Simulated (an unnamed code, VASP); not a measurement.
TaS2 in VASP and in the unnamed code

```xyz
3
Lattice="3.2573 0.0000 0.0000 -1.6287 2.8209 0.0000 0.0000 0.0000 24.6800" Properties=species:S:1:pos:R:3 pbc="T T T"
S     1.6287    0.9403   14.1091
S     1.6287    0.9403   17.2420
Ta    0.0000    1.8806   15.6685
```

Alike in both runs: task single point; functional PBEsol; dispersion D3(BJ); k mesh 12 × 12 × 1; occupations gaussian, width 0.04 eV; no spin polarisation.

```csv
,VASP,unnamed code
version,VASP 6.6.1,unnamed code
potentials or method,"VASP PAW PBE potentials, release 64 (S, Ta_pv), cutoff 400 eV","scalar-relativistic, plane waves, PAW"
valence electrons in the cell,23,25
```

|  | VASP | unnamed code | unnamed code less VASP |
| --- | --- | --- | --- |
| gap on the k mesh at the Fermi level (eV) | none | none | - |
| rms of the force components (eV/Å) | 0.076 | 0.073 | -0.0030 |

VASP's potentials were made for PBE, not for PBEsol, and the unnamed code warns of the same on its side. A gap of «none» marks a metal or a gap that the smearing closes. VASP's potentials hold 23 valence electrons a cell and the unnamed code's 25, so a difference there can come from the potentials and not from the codes. The unnamed code's warnings: xc potential rough in thin density.

Neither program's run includes spin-orbit coupling.

Time and hardware:

|  | VASP | unnamed code |
| --- | --- | --- |
| wall time | not given | 6.5 s |
| run on | 1 core | 2 threads |
| processor | AMD EPYC 7R13 | Intel Xeon Platinum 8259CL (Skylake/Cascade Lake) |
| launch command | `mpirun -np 1 vasp_std > vasp.out` | `dft run input.yaml --threads 2 --pin off --max-ram 5120MiB --backend cpu --events-out ev --progress --plain --runs-dir out` |

Each time is that of a single run on a shared host, so it is rough. A time includes anything else that the run computed. The unnamed code was a development build. These times show the scale of the cost.
